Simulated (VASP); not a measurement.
Set up this calculation in VASP 6.6.1, as the native input.

- Task: single point
- Functional: PBE
- Potentials or basis: VASP PAW PBE potentials, release 64 (Al, Ru_pv)
- Cutoff: 520 eV
- k mesh: 20 × 20 × 7
- Occupations: gaussian, width 0.15 eV
- Spin: no spin polarisation
- Dipole correction: no
- Further INCAR settings: ALGO = Fast; EDIFF = 1e-07; NBANDS = 34

The structure of AlRu lies in POSCAR:

```
AlRu
1.0
    0.0000000000     -3.0040847246      0.0000000000
    0.0000000000      0.0000000000     -3.0040847246
    9.0122541738     -0.5006807874     -0.5006807874
Al Ru
3 3
Direct
   -0.0416638889     -0.0416638889      0.2499833333
   -0.0972194444     -0.0972194444      0.5833166667
   -0.1527750000     -0.1527750000      0.9166500000
    0.4861138889      0.4861138889      0.0833166667
    0.4305583333      0.4305583333      0.4166500000
    0.3750027778      0.3750027778      0.7499833333
```

This cell differs from its parent crystal: the part above a cut slid along it.

The input as run:

INCAR

```
SYSTEM = AlRu
PREC = Accurate
ENCUT = 520
EDIFF = 1E-7
ISMEAR = 0
SIGMA = 0.15
LREAL = .False.
LASPH = .True.
NELM = 100
ALGO = Fast
ISIF = 2
LWAVE = .False.
LCHARG = .False.
GGA = PE
NBANDS = 34
KPAR = 4
```

KPOINTS

```
Automatic mesh
0
Gamma
  20 20 7
  0 0 0
```

Potentials or basis: VASP PAW PBE potentials, release 64 (Al, Ru_pv).

The run is started by

```sh
$ cat potpaw_PBE.64/Al/POTCAR potpaw_PBE.64/Ru_pv/POTCAR > POTCAR
$ mpirun -np 4 vasp_std > vasp.out
```

It gave:

```json
{"Pressure": "6.7 GPa", "Largest force": "6.018 eV/Å", "Band gap on the k mesh": "zero (an odd number of electrons rules out a gap without spin polarisation)"}
```

Caveat: the cell differs from its parent crystal (the part above a cut slid along it); the stress differs along the axes, from 4 to 11 GPa; forces of over 1 eV/Å act on the atoms, so gaps and moduli don't describe the material at rest.

Run time: 9.5 min on 4 MPI ranks on Oxide Virtual Turin-like Processor (shared host), peak memory 1.4 GiB a rank.
